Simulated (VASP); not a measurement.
# CdI2 (P-3m1) in VASP: further runs

Runs on CdI2. Level: PBE. Tasks: single point.

Program: VASP 6.6.1. These are calculated values, not measurements. Logs are shortened: lines on timing, memory, paths and dates and some standing lists are left out, and cuts for length are marked.

## Step 1: The cell of the first run

It takes space group P-3m1 (No. 164, trigonal). The conventional cell has a = 4.216 Å, b = 4.216 Å, c = 6.813 Å, α = 90.00°, β = 90.00°, γ = 120.00°. I (site symmetry 3m) has 3 Cd at 2.97 Å within 3.9 Å. Cd (site symmetry -3m) has 6 I at 2.97 Å within 3.9 Å.

## Step 2: Single point, PBE (volume scaled by 0.98)

Contents of INCAR:

```
PREC = Accurate
ENCUT = 500
EDIFF = 1E-6
ISMEAR = -1
SIGMA = 0.05
LREAL = F
LASPH = T
NELM = 120
ALGO = Normal
ISIF = 2
LWAVE = F
LCHARG = F
GGA = PE
NBANDS = 20
GGA_COMPAT = F
```

Contents of KPOINTS:

```
Automatic mesh
0
Gamma
  7 7 4
```

Contents of POSCAR:

```
CdI2
1.0
    4.2155159203      0.0000000000      0.0000000000
   -2.1077579601      3.6507438771      0.0000000000
    0.0000000000      0.0000000000      6.8129650559
I Cd
2 1
Direct
    0.6666666667      0.3333333333      0.7508000000
    0.3333333333      0.6666666667      0.2492000000
    0.0000000000      0.0000000000      0.0000000000
```

Potentials or basis: VASP PAW PBE potentials, release 64 (I, Cd).

Launch:

```bash
cat potpaw_PBE.64/I/POTCAR potpaw_PBE.64/Cd/POTCAR > POTCAR
mpirun -np 1 vasp_std > vasp.out
```

OUTCAR:

```text
PREC = Accurate
   ENCUT = 500
   EDIFF = 1E-6
   ISMEAR = -1
   LREAL = F
   LASPH = T
   NELM = 120
   ISIF = 2
   GGA = PE

 ion  position               nearest neighbor table
   1  0.667  0.333  0.751-   3 2.97   3 2.97   3 2.97
   2  0.333  0.667  0.249-   3 2.97   3 2.97   3 2.97
   3  0.000  0.000  0.000-   1 2.97   2 2.97   1 2.97   2 2.97   1 2.97   2 2.97

  LATTYP: Found a hexagonal cell.
 ALAT       =     4.2155159203
 C/A-ratio  =     1.6161639962

  Lattice vectors:

 A1 = (   4.2155159203,   0.0000000000,   0.0000000000)
 A2 = (  -2.1077579601,   3.6507438771,   0.0000000000)
 A3 = (   0.0000000000,   0.0000000000,   6.8129650559)

Analysis of symmetry for initial positions (statically):
=====================================================================
 Subroutine PRICEL returns:
 Original cell was already a primitive cell.

 Routine SETGRP: Setting up the symmetry group for a
 hexagonal supercell.

 Subroutine GETGRP returns: Found 12 space group operations
 (whereof 12 operations were pure point group operations)
 out of a pool of 24 trial point group operations.

The static configuration has the point symmetry D_3d.

Analysis of symmetry for dynamics (positions and initial velocities):
=====================================================================
 Subroutine PRICEL returns:
 Original cell was already a primitive cell.

 Routine SETGRP: Setting up the symmetry group for a
 hexagonal supercell.

 Subroutine GETGRP returns: Found 12 space group operations
 (whereof 12 operations were pure point group operations)
 out of a pool of 24 trial point group operations.

The dynamic configuration has the point symmetry D_3d.

 Subroutine INISYM returns: Found 12 space group operations
 (whereof 12 operations are pure point group operations),
 and found     1 'primitive' translations

----------------------------------------------------------------------------------------

                                     Primitive cell

  volume of cell :     104.8500

  direct lattice vectors                    reciprocal lattice vectors
     4.215515920  0.000000000  0.000000000     0.237218888  0.136958389  0.000000000
    -2.107757960  3.650743877  0.000000000     0.000000000  0.273916778  0.000000000
     0.000000000  0.000000000  6.812965056     0.000000000  0.000000000  0.146778971

  length of vectors
     4.215515920  4.215515920  6.812965056     0.273916778  0.273916778  0.146778971

  position of ions in fractional coordinates (direct lattice)
     0.666666667  0.333333333  0.750800000
     0.333333333  0.666666667  0.249200000
     0.000000000  0.000000000  0.000000000

  ion indices of the primitive-cell ions
   primitive index   ion index
                 1           1
                 2           2
                 3           3

----------------------------------------------------------------------------------------

 KPOINTS: Automatic mesh

Automatic generation of k-mesh.
 Grid dimensions read from file:
 generate k-points for:    7    7    4

 Generating k-lattice:

  Cartesian coordinates                     Fractional coordinates (reciprocal lattice)
     0.033888413  0.019565484  0.000000000     0.142857143 -0.000000000  0.000000000
     0.000000000  0.039130968  0.000000000     0.000000000  0.142857143  0.000000000
     0.000000000  0.000000000  0.036694743     0.000000000  0.000000000  0.250000000

  Length of vectors
     0.039130968  0.039130968  0.036694743

  Shift w.r.t. Gamma in fractional coordinates (k-lattice)
     0.000000000  0.000000000  0.000000000

 Subroutine IBZKPT returns following result:
 ===========================================

 Found     28 irreducible k-points:

 Following reciprocal coordinates:
            Coordinates               Weight
  0.000000  0.000000  0.000000      1.000000
  0.142857  0.000000  0.000000      6.000000
  0.285714  0.000000  0.000000      6.000000
  0.428571  0.000000  0.000000      6.000000
  0.142857  0.142857  0.000000      6.000000
  0.285714  0.142857  0.000000     12.000000
[... 16 lines left out ...]
  0.285714  0.000000  0.500000      6.000000
  0.428571  0.000000  0.500000      6.000000
 [... further k-points ...]
   k-points           NKPTS =     28   k-points in BZ     NKDIM =     28   number of bands    NBANDS=     20
   number of dos      NEDOS =    301   number of ions     NIONS =      3
   total plane-waves  NPLWV =  51200
   dimension x,y,z NGX =    32 NGY =   32 NGZ =   50
   dimension x,y,z NGXF=    64 NGYF=   64 NGZF=  100
   ions per type =               2   1
   NGX,Y,Z   is equivalent  to a cutoff of  12.62, 12.62, 12.20 a.u.
   NGXF,Y,Z  is equivalent  to a cutoff of  25.24, 25.24, 24.40 a.u.
 SYSTEM =  unknown system
   PREC   = accura    normal or accurate (medium, high low for compatibility)
   ISTART =      0    job   : 0-new  1-cont  2-samecut
   ICHARG =      2    charge: 1-file 2-atom 10-const
   ISPIN  =      1    spin polarized calculation?
   LNONCOLLINEAR =      F non collinear calculations
   LSORBIT =      F    spin-orbit coupling
   LASPH  =      T    aspherical Exc in radial PAW
   ENCUT  =  500.0 eV  36.75 Ry    6.06 a.u.   7.69  7.69 12.42*2*pi/ulx,y,z
   NELM   =    120;   NELMIN=  2; NELMDL= -5     # of ELM steps
   EDIFF  = 0.1E-05   stopping-criterion for ELM
   LREAL  =      F    real-space projection
   EDIFFG = 0.1E-04   stopping-criterion for IOM
   NSW    =      0    number of steps for IOM
   IBRION =     -1    ionic relax: 0-MD 1-quasi-New 2-CG
   NFREE  =      0    steps in history (QN), initial steepest desc. (CG)
   ISIF   =      2    stress and relaxation
   ISYM   =      2    0-nonsym 1-usesym 2-fastsym
   POTIM  = 0.5000    time-step for ionic-motion
   TEBEG  =    0.0;   TEEND  =   0.0 temperature during run
   PSTRESS=    0.0 pullay stress
   NELECT =      26.0000    total number of electrons
   NUPDOWN=      -1.0000    fix difference up-down
   EMIN   =  10.00;   EMAX   =-10.00  energy-range for DOS
   EFERMI =   0.00;   METHOD = LEGACY
   ISMEAR =    -1;   SIGMA  =   0.05  broadening in eV -4-tet -1-fermi 0-gaus
   EFERMI_NEDOS =   21; number of points for ismear=-14 and -15
   IALGO  =     38    algorithm
   IMIX   =      4    mixing-type and parameters
     AMIX     =   0.40;   BMIX     =  1.00
     AMIX_MAG =   1.60;   BMIX_MAG =  1.00
  volume/ion in A,a.u.               =      34.95       235.85
  Fermi-wavevector in a.u.,A,eV,Ry     =   1.028513  1.943608 14.392778  1.057839
  Thomas-Fermi vector in A             =   2.162513
   LORBIT       =      0    0 simple, 1 ext, 2 COOP (PROOUT), +10 PAW based schemes
   GGA     = PE    functional components
   LHFCALC =     F    Hartree Fock is set to
   AEXX    =    0.0000 exact exchange contribution
   IVDW    =     0    specifies the selected vdW correction
   LEPSILON=     F    determine dielectric tensor
   LRPA    =     F    only Hartree local field effects (RPA)
 non-spin polarized calculation
  energy-cutoff  :      500.00
  volume of cell :      104.85
 maximum number of plane-waves:      2707
 NGX is ok and might be reduce to    32
   NGX = 15   NGY = 15   NGZ = 25

 number of electron      25.9999989 magnetization

 Free energy of the ion-electron system (eV)
  ---------------------------------------------------
  ext. energy  EPLUGINS =         0.00000000
  ---------------------------------------------------
  free energy    TOTEN  =        -5.45393710 eV

  energy without entropy =       -5.45393710  energy(sigma->0) =       -5.45393710

 E-fermi :   3.3236     XC(G=0):  -8.6615

 val. band max:        2.2253760444   @ k =   0.1429   0.0000   0.2500
 cond. band min:       4.6545234366   @ k =   0.0000   0.4286   0.2500
 fundamental gap:      2.4291473922
 Fermi energy:         3.3236019810

 k-point     1 :       0.0000    0.0000    0.0000
  band No.  band energies     occupation
      1     -10.0088      2.00000
      2      -9.2540      2.00000
      3      -5.4216      2.00000
      4      -5.4216      2.00000
      5      -5.2983      2.00000
      6      -5.2068      2.00000
[... 12 lines left out ...]
     19      11.3918      0.00000
     20      11.4057      0.00000

 k-point     2 :       0.1429    0.0000    0.0000
  band No.  band energies     occupation
      1      -9.9040      2.00000
      2      -9.2404      2.00000
      3      -5.4057      2.00000
      4      -5.3702      2.00000
      5      -5.2752      2.00000
      6      -5.2116      2.00000
[... 12 lines left out ...]
     19      10.5700      0.00000
     20      11.3207      0.00000

 k-point     3 :       0.2857    0.0000    0.0000
  band No.  band energies     occupation
      1      -9.6410      2.00000
      2      -9.2172      2.00000
      3      -5.3835      2.00000
      4      -5.2993      2.00000
      5      -5.2193      2.00000
      6      -5.1808      2.00000
[... 12 lines left out ...]
     19      10.4162      0.00000
     20      11.3213      0.00000

 k-point     4 :       0.4286    0.0000    0.0000
  band No.  band energies     occupation
      1      -9.3694      2.00000
      2      -9.2335      2.00000
      3      -5.3796      2.00000
      4      -5.3054      2.00000
      5      -5.2016      2.00000
      6      -5.1460      2.00000
[... 12 lines left out ...]
     19      11.3044      0.00000
     20      11.8423      0.00000

 k-point     5 :       0.1429    0.1429    0.0000
  band No.  band energies     occupation
      1      -9.7197      2.00000
      2      -9.2212      2.00000
      3      -5.3859      2.00000
      4      -5.2952      2.00000
      5      -5.2444      2.00000
      6      -5.2006      2.00000
[... 12 lines left out ...]
     19       9.6347      0.00000
     20      11.7323      0.00000

 k-point     6 :       0.2857    0.1429    0.0000
  band No.  band energies     occupation
      1      -9.4527      2.00000
      2      -9.2100      2.00000
      3      -5.3610      2.00000
      4      -5.2772      2.00000
      5      -5.2083      2.00000
      6      -5.1640      2.00000
[... 12 lines left out ...]
     19      10.2501      0.00000
     20      11.5859      0.00000

 k-point     7 :       0.4286    0.1429    0.0000
  band No.  band energies     occupation
      1      -9.2738      2.00000
      2      -9.2542      2.00000
      3      -5.3449      2.00000
      4      -5.2861      2.00000
      5      -5.1956      2.00000
      6      -5.1536      2.00000
[... 12 lines left out ...]
     19      11.1287      0.00000
     20      11.8086      0.00000
[... 277 lines left out ...]
 k-point    20 :       0.2857    0.2857    0.2500
  band No.  band energies     occupation
      1      -9.2705      2.00000
      2      -9.2225      2.00000
      3      -5.2843      2.00000
      4      -5.2504      2.00000
      5      -5.1957      2.00000
      6      -5.1567      2.00000
[... 12 lines left out ...]
     19      10.4906      0.00000
     20      11.4077      0.00000

 k-point    21 :       0.0000    0.0000    0.5000
  band No.  band energies     occupation
      1      -9.8291      2.00000
      2      -9.4890      2.00000
      3      -5.4212      2.00000
      4      -5.4212      2.00000
      5      -5.2854      2.00000
      6      -5.2069      2.00000
[... 12 lines left out ...]
     19      10.7081      0.00000
     20      10.7513      0.00000

 k-point    22 :       0.1429    0.0000    0.5000
  band No.  band energies     occupation
      1      -9.7335      2.00000
      2      -9.4527      2.00000
      3      -5.4057      2.00000
      4      -5.3830      2.00000
      5      -5.2658      2.00000
      6      -5.2126      2.00000
[... 12 lines left out ...]
     19      10.2123      0.00000
     20      11.0904      0.00000

 k-point    23 :       0.2857    0.0000    0.5000
  band No.  band energies     occupation
      1      -9.5074      2.00000
      2      -9.3641      2.00000
      3      -5.3844      2.00000
      4      -5.3094      2.00000
      5      -5.2144      2.00000
      6      -5.1935      2.00000
[... 12 lines left out ...]
     19      10.8104      0.00000
     20      11.2424      0.00000

 k-point    24 :       0.4286    0.0000    0.5000
  band No.  band energies     occupation
      1      -9.3534      2.00000
      2      -9.2431      2.00000
      3      -5.3813      2.00000
      4      -5.3106      2.00000
      5      -5.1948      2.00000
      6      -5.1460      2.00000
[... 12 lines left out ...]
     19      11.7693      0.00000
     20      12.0263      0.00000

 [... further k-points ...]
[... 5 lines left out ...]
  --------------------------------------------------------------------------------------
  -------------------------------------------------------------------------------------
  Total        1.8333230      1.8333230      1.8215732      0.0000000      0.0000000      0.0000000
  in kB       28.0143987     28.0143987     27.8348543      0.0000000      0.0000000      0.0000000
  external PRESSURE =      27.9545506 kB  Pullay stress =       0.0000000 kB

 VOLUME and BASIS-vectors are now :
 -----------------------------------------------------------------------------
  energy-cutoff  :      500.00
  volume of cell :      104.85
      direct lattice vectors                 reciprocal lattice vectors
     4.215515920  0.000000000  0.000000000     0.237218888  0.136958389  0.000000000
    -2.107757960  3.650743877  0.000000000     0.000000000  0.273916778  0.000000000
     0.000000000  0.000000000  6.812965056     0.000000000  0.000000000  0.146778971

 POSITION                                       TOTAL-FORCE (eV/Angst)
 -----------------------------------------------------------------------------------
      2.10776      1.21691      5.11517         0.000000      0.000000     -0.262455
     -0.00000      2.43383      1.69779        -0.000000     -0.000000      0.262455
      0.00000      0.00000      0.00000        -0.000000      0.000000      0.000000
 -----------------------------------------------------------------------------------
    total drift:                                0.000000     -0.000000      0.000000

  FREE ENERGIE OF THE ION-ELECTRON SYSTEM (eV)
  ---------------------------------------------------
  free  energy   TOTEN  =        -5.4539371028 eV

  energy  without entropy=       -5.4539371028  energy(sigma->0) =       -5.45393710
```

Wall time 20 s (1 thread of Intel Xeon 6975P-C (Granite Rapids), shared host); peak memory 0.24 GiB.

Results:

```
Free energy            : -5.4539 eV
Pressure               : 2.8 GPa
Largest force          : 0.262 eV/Å
Band gap on the k mesh : 2.43 eV, indirect (least direct gap 2.69 eV)
```

Forces in eV/Å, atoms in the order of the input:
```
I    0.000  0.000 -0.262
I    0.000  0.000  0.262
Cd   0.000  0.000  0.000
```

Caveat: spin-orbit coupling is left out, which moves the levels of the heavy elements; this functional lacks dispersion, which binds the layers, so the pressure and a relaxed spacing across them are unreliable. A k mesh can miss the band edges.

## Step 3: Single point, PBE (volume scaled by 1.04)

Contents of INCAR:

```
ALGO = Normal
EDIFF = 1E-6
ENCUT = 500
GGA = PE
GGA_COMPAT = False
ISIF = 2
ISMEAR = -1
LASPH = True
LCHARG = False
LREAL = False
LWAVE = False
NBANDS = 20
NELM = 120
PREC = Accurate
SIGMA = 0.05
```

Contents of KPOINTS:

```
k-points
0
Gamma
  7 7 4
```

Contents of POSCAR:

```
CdI2
1.0
    4.2998485098      0.0000000000      0.0000000000
   -2.1499242549      3.7237780420      0.0000000000
    0.0000000000      0.0000000000      6.9492603508
I Cd
2 1
Direct
    0.6666666667      0.3333333333      0.7508000000
    0.3333333333      0.6666666667      0.2492000000
    0.0000000000      0.0000000000      0.0000000000
```

Potentials or basis: VASP PAW PBE potentials, release 64 (I, Cd).

Launch:

```bash
cat potpaw_PBE.64/I/POTCAR potpaw_PBE.64/Cd/POTCAR > POTCAR
mpirun -np 1 vasp_std > vasp.out
```

OUTCAR:

```text
EDIFF = 1E-6
   ENCUT = 500
   GGA = PE
   ISIF = 2
   ISMEAR = -1
   LASPH = True
   LREAL = False
   NELM = 120
   PREC = Accurate

 ion  position               nearest neighbor table
   1  0.667  0.333  0.751-   3 3.03   3 3.03   3 3.03
   2  0.333  0.667  0.249-   3 3.03   3 3.03   3 3.03
   3  0.000  0.000  0.000-   1 3.03   2 3.03   1 3.03   2 3.03   1 3.03   2 3.03

  LATTYP: Found a hexagonal cell.
 ALAT       =     4.2998485098
 C/A-ratio  =     1.6161639962
[... 194 lines left out ...]
      3      -5.8639      2.00000
      4      -5.8639      2.00000
      5      -5.7569      2.00000
      6      -5.6871      2.00000
[... 541 lines left out ...]
     19      11.0571      0.00000
     20      11.2159      0.00000

 [... further k-points ...]
[... 5 lines left out ...]
  --------------------------------------------------------------------------------------
  -------------------------------------------------------------------------------------
  Total        0.3990962      0.3990962      0.4376290      0.0000000      0.0000000      0.0000000
  in kB        5.7466216      5.7466216      6.3014593      0.0000000      0.0000000      0.0000000
  external PRESSURE =       5.9315675 kB  Pullay stress =       0.0000000 kB

 VOLUME and BASIS-vectors are now :
 -----------------------------------------------------------------------------
  energy-cutoff  :      500.00
  volume of cell :      111.27
      direct lattice vectors                 reciprocal lattice vectors
     4.299848510  0.000000000  0.000000000     0.232566333  0.134272235  0.000000000
    -2.149924255  3.723778042  0.000000000     0.000000000  0.268544470  0.000000000
     0.000000000  0.000000000  6.949260351     0.000000000  0.000000000  0.143900207

 POSITION                                       TOTAL-FORCE (eV/Angst)
 -----------------------------------------------------------------------------------
      2.14992      1.24126      5.21750         0.000000     -0.000000      0.065945
     -0.00000      2.48252      1.73176        -0.000000      0.000000     -0.065945
      0.00000      0.00000      0.00000        -0.000000      0.000000      0.000000
 -----------------------------------------------------------------------------------
    total drift:                                0.000000     -0.000000      0.000000

  FREE ENERGIE OF THE ION-ELECTRON SYSTEM (eV)
  ---------------------------------------------------
  free  energy   TOTEN  =        -5.5196905657 eV

  energy  without entropy=       -5.5196905657  energy(sigma->0) =       -5.51969057
```

stdout:

```text
POSCAR found type information on POSCAR I Cd
 POSCAR found :  2 types and       3 ions
 scaLAPACK will be used
 LDA part: xc-table for (Slater+PW92), standard interpolation
 POSCAR, INCAR and KPOINTS ok, starting setup
 FFT: planning ... GRIDC
 FFT: planning ... GRID_SOFT
 FFT: planning ... GRID
 WAVECAR not read
 entering main loop
```

It took 18 s on 1 thread of Intel Xeon 6975P-C (Granite Rapids), shared host; peak memory 0.24 GiB.

Results:

- Free energy: -5.5197 eV
- Pressure: 0.6 GPa
- Largest force: 0.066 eV/Å
- Band gap on the k mesh: 2.35 eV, indirect (least direct gap 2.47 eV)

Forces on the atoms (eV/Å):
```
I    0.000  0.000  0.066
I    0.000  0.000 -0.066
Cd   0.000  0.000  0.000
```

Levels at points of the mesh, in eV from the valence-band top:
```
           k point  band 10  band 11  band 12  band 13  band 14  band 15  band 16  band 17
(0.00, 0.00, 0.00)    -0.28    -0.15    -0.15    -0.11     2.35     4.48     6.31     6.31
(0.00, 0.00, 0.50)    -0.39    -0.39    -0.02    -0.02     3.42     4.50     6.12     6.12
```

Caveat: spin-orbit coupling is left out, which moves the levels of the heavy elements; this functional lacks dispersion, which binds the layers, so the pressure and a relaxed spacing across them are unreliable. A k mesh can miss the band edges.
